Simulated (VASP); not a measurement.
# SnS2 in VASP: a series of runs

Runs on SnS2. Level: PBE+D3(BJ). Tasks: single point.

Program: VASP 6.6.1. These are calculated values, not measurements. Logs are shortened: lines on timing, memory, paths and dates and some standing lists are left out, and cuts for length are marked.

## Step 1: The cell of the first run

The cell holds a slab with vacuum, 3 atoms: a = 3.445 Å, b = 3.445 Å, c = 31.916 Å, α = 90.00°, β = 90.00°, γ = 120.00°.

## Step 2: Single point, PBE+D3(BJ)

Contents of INCAR:

```
PREC = Accurate
ENCUT = 400
EDIFF = 1E-6
ISMEAR = 0
SIGMA = 0.02
LREAL = False
LASPH = True
NELM = 120
ALGO = Normal
ISIF = 2
LWAVE = False
LCHARG = False
LDIPOL = True
IDIPOL = 3
DIPOL = 0.5 0.5 0.500
GGA = PE
IVDW = 12
NBANDS = 20
GGA_COMPAT = False
NELMDL = -8
```

Contents of KPOINTS:

```
regular mesh
0
Gamma
  9 9 1
```

Contents of POSCAR:

```
SnS2
1.0
    3.4450000000      0.0000000000      0.0000000000
   -1.7225000000      2.9834575160      0.0000000000
    0.0000000000      0.0000000000     31.9155374534
S Sn
2 1
Direct
    0.0000000000      0.0000000000      0.4535166283
    0.6666666667      0.3333333333      0.5465120856
    0.3333333333      0.6666666667      0.5000147042
```

Potentials or basis: VASP PAW PBE potentials, release 64 (S, Sn_d).

Launch:

```sh
$ cat potpaw_PBE.64/S/POTCAR potpaw_PBE.64/Sn_d/POTCAR > POTCAR
$ mpirun -np 1 vasp_std > vasp.out
```

OUTCAR:

```text
PREC = Accurate
   ENCUT = 400
   EDIFF = 1E-6
   ISMEAR = 0
   LREAL = False
   LASPH = True
   NELM = 120
   ISIF = 2
   GGA = PE
   IVDW = 12
   NELMDL = -8
 IVDW          = 12

 ion  position               nearest neighbor table
   1  0.000  0.000  0.454-   3 2.48   3 2.48   3 2.48
   2  0.667  0.333  0.547-   3 2.48   3 2.48   3 2.48
   3  0.333  0.667  0.500-   2 2.48   2 2.48   2 2.48   1 2.48   1 2.48   1 2.48

  LATTYP: Found a hexagonal cell.
 ALAT       =     3.4450000000
 C/A-ratio  =     9.2643069531

  Lattice vectors:

 A1 = (   3.4450000000,   0.0000000000,   0.0000000000)
 A2 = (  -1.7225000000,   2.9834575160,   0.0000000000)
 A3 = (   0.0000000000,   0.0000000000,  31.9155374534)

Analysis of symmetry for initial positions (statically):
=====================================================================
 Subroutine PRICEL returns:
 Original cell was already a primitive cell.

 Routine SETGRP: Setting up the symmetry group for a
 hexagonal supercell.

 Subroutine GETGRP returns: Found 12 space group operations
 (whereof  6 operations were pure point group operations)
 out of a pool of 24 trial point group operations.

The static configuration has the point symmetry C_3v.
 The point group associated with its full space group is D_3d.

Analysis of symmetry for dynamics (positions and initial velocities):
=====================================================================
 Subroutine PRICEL returns:
 Original cell was already a primitive cell.

 Routine SETGRP: Setting up the symmetry group for a
 hexagonal supercell.

 Subroutine GETGRP returns: Found 12 space group operations
 (whereof  6 operations were pure point group operations)
 out of a pool of 24 trial point group operations.

The dynamic configuration has the point symmetry C_3v.
 The point group associated with its full space group is D_3d.

 Subroutine INISYM returns: Found 12 space group operations
 (whereof  6 operations are pure point group operations),
 and found     1 'primitive' translations

----------------------------------------------------------------------------------------

                                     Primitive cell

  volume of cell :     328.0282

  direct lattice vectors                    reciprocal lattice vectors
     3.445000000  0.000000000  0.000000000     0.290275762  0.167590789  0.000000000
    -1.722500000  2.983457516  0.000000000     0.000000000  0.335181579  0.000000000
     0.000000000  0.000000000 31.915537453     0.000000000  0.000000000  0.031332701

  length of vectors
     3.445000000  3.445000000 31.915537453     0.335181579  0.335181579  0.031332701

  position of ions in fractional coordinates (direct lattice)
     0.000000000  0.000000000  0.453516628
     0.666666667  0.333333333  0.546512086
     0.333333333  0.666666667  0.500014704

  ion indices of the primitive-cell ions
   primitive index   ion index
                 1           1
                 2           2
                 3           3

----------------------------------------------------------------------------------------

 KPOINTS: regular mesh

Automatic generation of k-mesh.
 Grid dimensions read from file:
 generate k-points for:    9    9    1

 Generating k-lattice:

  Cartesian coordinates                     Fractional coordinates (reciprocal lattice)
     0.032252862  0.018621199  0.000000000     0.111111111 -0.000000000  0.000000000
     0.000000000  0.037242398  0.000000000     0.000000000  0.111111111  0.000000000
     0.000000000  0.000000000  0.031332701     0.000000000  0.000000000  1.000000000

  Length of vectors
     0.037242398  0.037242398  0.031332701

  Shift w.r.t. Gamma in fractional coordinates (k-lattice)
     0.000000000  0.000000000  0.000000000

 Subroutine IBZKPT returns following result:
 ===========================================

 Found     12 irreducible k-points:

 Following reciprocal coordinates:
            Coordinates               Weight
  0.000000  0.000000  0.000000      1.000000
  0.111111  0.000000  0.000000      6.000000
  0.222222  0.000000  0.000000      6.000000
  0.333333 -0.000000  0.000000      6.000000
  0.444444  0.000000  0.000000      6.000000
  0.111111  0.111111  0.000000      6.000000
  0.222222  0.111111  0.000000     12.000000
  0.333333  0.111111  0.000000     12.000000
  0.444444  0.111111  0.000000      6.000000
  0.222222  0.222222  0.000000      6.000000
  0.333333  0.222222  0.000000     12.000000
  0.333333  0.333333  0.000000      2.000000
   k-points           NKPTS =     12   k-points in BZ     NKDIM =     12   number of bands    NBANDS=     20
   number of dos      NEDOS =    301   number of ions     NIONS =      3
   total plane-waves  NPLWV = 120960
   dimension x,y,z NGX =    24 NGY =   24 NGZ =  210
   dimension x,y,z NGXF=    48 NGYF=   48 NGZF=  420
   ions per type =               2   1
   NGX,Y,Z   is equivalent  to a cutoff of  11.58, 11.58, 10.94 a.u.
   NGXF,Y,Z  is equivalent  to a cutoff of  23.16, 23.16, 21.88 a.u.
 SYSTEM =  unknown system
   PREC   = accura    normal or accurate (medium, high low for compatibility)
   ISTART =      0    job   : 0-new  1-cont  2-samecut
   ICHARG =      2    charge: 1-file 2-atom 10-const
   ISPIN  =      1    spin polarized calculation?
   LNONCOLLINEAR =      F non collinear calculations
   LSORBIT =      F    spin-orbit coupling
   LASPH  =      T    aspherical Exc in radial PAW
   ENCUT  =  400.0 eV  29.40 Ry    5.42 a.u.   5.62  5.62 52.05*2*pi/ulx,y,z
   NELM   =    120;   NELMIN=  2; NELMDL= -8     # of ELM steps
   EDIFF  = 0.1E-05   stopping-criterion for ELM
   LREAL  =      F    real-space projection
   EDIFFG = 0.1E-04   stopping-criterion for IOM
   NSW    =      0    number of steps for IOM
   IBRION =     -1    ionic relax: 0-MD 1-quasi-New 2-CG
   NFREE  =      0    steps in history (QN), initial steepest desc. (CG)
   ISIF   =      2    stress and relaxation
   ISYM   =      2    0-nonsym 1-usesym 2-fastsym
   POTIM  = 0.5000    time-step for ionic-motion
   TEBEG  =    0.0;   TEEND  =   0.0 temperature during run
   PSTRESS=    0.0 pullay stress
   NELECT =      26.0000    total number of electrons
   NUPDOWN=      -1.0000    fix difference up-down
   EMIN   =  10.00;   EMAX   =-10.00  energy-range for DOS
   EFERMI =   0.00;   METHOD = LEGACY
   ISMEAR =     0;   SIGMA  =   0.02  broadening in eV -4-tet -1-fermi 0-gaus
   EFERMI_NEDOS =   21; number of points for ismear=-14 and -15
   IALGO  =     38    algorithm
   IMIX   =      4    mixing-type and parameters
     AMIX     =   0.40;   BMIX     =  1.00
     AMIX_MAG =   1.60;   BMIX_MAG =  1.00
  volume/ion in A,a.u.               =     109.34       737.88
  Fermi-wavevector in a.u.,A,eV,Ry     =   0.703227  1.328906  6.728465  0.494528
  Thomas-Fermi vector in A             =   1.788141
   LORBIT       =      0    0 simple, 1 ext, 2 COOP (PROOUT), +10 PAW based schemes
   GGA     = PE    functional components
   LHFCALC =     F    Hartree Fock is set to
   AEXX    =    0.0000 exact exchange contribution
   IVDW    =    12    specifies the selected vdW correction
   LEPSILON=     F    determine dielectric tensor
   LRPA    =     F    only Hartree local field effects (RPA)
 non-spin polarized calculation
 Gauss-broadening in eV      SIGMA  =   0.02
  energy-cutoff  :      400.00
  volume of cell :      328.03
 maximum number of plane-waves:      6015
 NGX is ok and might be reduce to    24
   NGX = 11   NGY = 11   NGZ =105

 dipolmoment           0.000000      0.000000     -0.000000 electrons x Angstroem

 number of electron      26.0000002 magnetization

 dipolmoment           0.000000      0.000000      0.000151 electrons x Angstroem

 Free energy of the ion-electron system (eV)
  ---------------------------------------------------
  ext. energy  EPLUGINS =         0.00000000
  ---------------------------------------------------
  free energy    TOTEN  =       -12.76037624 eV

  energy without entropy =      -12.76037624  energy(sigma->0) =      -12.76037624

 E-fermi :  -3.8301     XC(G=0):  -2.2113

 val. band max:       -4.0140034601   @ k =   0.1111   0.0000   0.0000
 cond. band min:      -2.3266259644   @ k =   0.4444   0.0000   0.0000
 fundamental gap:      1.6873774957
 Fermi energy:        -3.8301382251

 k-point     1 :       0.0000    0.0000    0.0000
  band No.  band energies     occupation
      1     -25.1022      2.00000
      2     -25.1022      2.00000
      3     -25.0172      2.00000
      4     -24.9719      2.00000
      5     -24.9719      2.00000
      6     -18.6896      2.00000
[... 12 lines left out ...]
     19       1.9784      0.00000
     20       2.3495      0.00000

 k-point     2 :       0.1111    0.0000    0.0000
  band No.  band energies     occupation
      1     -25.1145      2.00000
      2     -25.0882      2.00000
      3     -25.0071      2.00000
      4     -24.9832      2.00000
      5     -24.9724      2.00000
      6     -18.5220      2.00000
[... 12 lines left out ...]
     19       2.4014      0.00000
     20       2.6177      0.00000

 k-point     3 :       0.2222    0.0000    0.0000
  band No.  band energies     occupation
      1     -25.1514      2.00000
      2     -25.0569      2.00000
      3     -25.0115      2.00000
      4     -24.9754      2.00000
      5     -24.9691      2.00000
      6     -18.0305      2.00000
[... 12 lines left out ...]
     19       3.0738      0.00000
     20       3.1775      0.00000

 k-point     4 :       0.3333   -0.0000    0.0000
  band No.  band energies     occupation
      1     -25.1984      2.00000
      2     -25.0358      2.00000
      3     -25.0357      2.00000
      4     -24.9504      2.00000
      5     -24.9417      2.00000
      6     -17.2728      2.00000
[... 12 lines left out ...]
     19       3.5215      0.00000
     20       4.0183      0.00000

 k-point     5 :       0.4444    0.0000    0.0000
  band No.  band energies     occupation
      1     -25.2304      2.00000
      2     -25.0502      2.00000
      3     -25.0312      2.00000
      4     -24.9285      2.00000
      5     -24.9197      2.00000
      6     -16.4695      2.00000
[... 12 lines left out ...]
     19       4.7240      0.00000
     20       5.3119      0.00000

 k-point     6 :       0.1111    0.1111    0.0000
  band No.  band energies     occupation
      1     -25.1342      2.00000
      2     -25.0722      2.00000
      3     -24.9996      2.00000
      4     -24.9899      2.00000
      5     -24.9689      2.00000
      6     -18.1917      2.00000
[... 12 lines left out ...]
     19       2.8771      0.00000
     20       3.0676      0.00000

 k-point     7 :       0.2222    0.1111    0.0000
  band No.  band energies     occupation
      1     -25.1694      2.00000
      2     -25.0547      2.00000
      3     -25.0201      2.00000
      4     -24.9760      2.00000
      5     -24.9434      2.00000
      6     -17.5601      2.00000
[... 12 lines left out ...]
     19       3.4879      0.00000
     20       3.6485      0.00000

 k-point     8 :       0.3333    0.1111    0.0000
  band No.  band energies     occupation
      1     -25.2046      2.00000
      2     -25.0475      2.00000
      3     -25.0362      2.00000
      4     -24.9522      2.00000
      5     -24.9215      2.00000
      6     -16.7398      2.00000
[... 12 lines left out ...]
     19       4.2604      0.00000
     20       4.7753      0.00000

 k-point     9 :       0.4444    0.1111    0.0000
  band No.  band energies     occupation
      1     -25.2190      2.00000
      2     -25.0464      2.00000
      3     -25.0429      2.00000
      4     -24.9347      2.00000
      5     -24.9181      2.00000
      6     -16.1889      2.00000
[... 12 lines left out ...]
     19       5.4501      0.00000
     20       5.7340      0.00000

 k-point    10 :       0.2222    0.2222    0.0000
  band No.  band energies     occupation
      1     -25.1773      2.00000
      2     -25.0691      2.00000
      3     -25.0194      2.00000
      4     -24.9763      2.00000
      5     -24.9214      2.00000
      6     -16.8434      2.00000
[... 12 lines left out ...]
     19       3.9369      0.00000
     20       4.4360      0.00000

 k-point    11 :       0.3333    0.2222    0.0000
  band No.  band energies     occupation
      1     -25.1793      2.00000
      2     -25.0839      2.00000
      3     -25.0177      2.00000
      4     -24.9628      2.00000
      5     -24.9200      2.00000
      6     -16.0895      2.00000
[... 12 lines left out ...]
     19       5.2272      0.00000
     20       5.5014      0.00000

 k-point    12 :       0.3333    0.3333    0.0000
  band No.  band energies     occupation
      1     -25.1335      2.00000
      2     -25.1335      2.00000
      3     -24.9867      2.00000
      4     -24.9867      2.00000
      5     -24.9245      2.00000
      6     -15.5771      2.00000
[... 12 lines left out ...]
     19       5.5056      0.00000
     20       5.5068      0.00000

------------------------ aborting loop because EDIFF is reached ----------------------------------------

 vacuum level on the upper side and lower side of the slab       (xc-potential included)        -0.007        -0.009

 Edisp (eV)   -0.79362

 E8    (eV) :    -0.3478

  FORCE on cell =-STRESS in cart. coord.  units (eV):
  Direction    XX          YY          ZZ          XY          YZ          ZX
  --------------------------------------------------------------------------------------
  -------------------------------------------------------------------------------------
  Total       5.95168     5.95168     3.07717    -0.00000     0.00000    -0.00000
  in kB      29.06958    29.06958    15.02970    -0.00000     0.00000    -0.00000
  external pressure =       24.39 kB  Pullay stress =        0.00 kB

 VOLUME and BASIS-vectors are now :
 -----------------------------------------------------------------------------
  energy-cutoff  :      400.00
  volume of cell :      328.03
      direct lattice vectors                 reciprocal lattice vectors
     3.445000000  0.000000000  0.000000000     0.290275762  0.167590789  0.000000000
    -1.722500000  2.983457516  0.000000000     0.000000000  0.335181579  0.000000000
     0.000000000  0.000000000 31.915537453     0.000000000  0.000000000  0.031332701

 POSITION                                       TOTAL-FORCE (eV/Angst)
 -----------------------------------------------------------------------------------
      0.00000      0.00000     14.47423         0.000000     -0.000000     -1.046335
      1.72250      0.99449     17.44223        -0.000000      0.000000      1.046335
     -0.00000      1.98897     15.95824         0.000000      0.000000     -0.000000
 -----------------------------------------------------------------------------------
    total drift:                               -0.000000      0.000000      0.022231

  FREE ENERGIE OF THE ION-ELECTRON SYSTEM (eV)
  ---------------------------------------------------
  free  energy   TOTEN  =       -13.5539948341 eV

  energy  without entropy=      -13.5539948341  energy(sigma->0) =      -13.55399483

 vacuum level on the upper side and lower side of the slab         2.282         2.279
```

Wall time 1.9 min (1 thread of AMD EPYC 9R45 (Zen 5), shared host); peak memory 0.31 GiB.

Results:

| Quantity | Value |
| --- | --- |
| Free energy | -13.5540 eV |
| Largest force | 1.046 eV/Å |
| Band gap on the k mesh | 1.69 eV, indirect (least direct gap 2.11 eV) |
| Dispersion energy per atom | -0.265 eV |

Forces on the atoms (eV/Å):
```
S    0.000  0.000 -1.046
S    0.000  0.000  1.046
Sn   0.000  0.000  0.000
```

Levels at points of the mesh, in eV from the valence-band top:
```csv
k point,band 9,band 10,band 11,band 12,band 13,band 14,band 15,band 16,band 17,band 18
"(0.00, 0.00, 0.00)",-1.67,-0.50,-0.50,-0.04,-0.04,3.26,4.23,5.86,5.86,5.93
```

Caveat: spin-orbit coupling is left out, which moves the levels of the heavy elements.

(Part 1 of 2 ends here.)
